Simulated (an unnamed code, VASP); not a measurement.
**Br in VASP and in the unnamed code**

```xyz
2
Lattice="3.9264 0.0000 0.0000 -1.9632 3.4004 0.0000 0.0000 0.0000 4.2999" Properties=species:S:1:pos:R:3 pbc="T T T"
Br    0.0000    2.2669    1.0750
Br    1.9632    1.1335    3.2250
```

Alike in both runs: task single point; functional PBE; k mesh 14 × 14 × 8; occupations fermi-dirac, width 0.05 eV; no spin polarisation.

|  | VASP | unnamed code |
| --- | --- | --- |
| version | VASP 6.6.1 | unnamed code |
| potentials or method | VASP PAW PBE potentials, release 64 (Br), cutoff 520 eV | all-electron LAPW, scalar-relativistic |

```tsv
	VASP	unnamed code	unnamed code less VASP
pressure (GPa)	0.0	0.0	+0.01
```

The unnamed code ran all-electron here, and VASP with PAW potentials.

Run times:

|  | VASP | unnamed code |
| --- | --- | --- |
| wall time | not given | 30 s |
| run on | 1 core | 1 thread |
| processor | Intel Xeon Platinum 8488C (Sapphire Rapids) | Arm Neoverse V1 |
| launch command | `mpirun -np 1 vasp_std > vasp.out` | `dft run input.yaml --threads 1 --pin off --max-ram 2048MiB --backend cpu --events-out ev --progress --plain --runs-dir out` |

Each time is that of a single run on a host shared with other jobs, which can slow it. A run may also have computed things that aren't shown. The unnamed code was a development build.
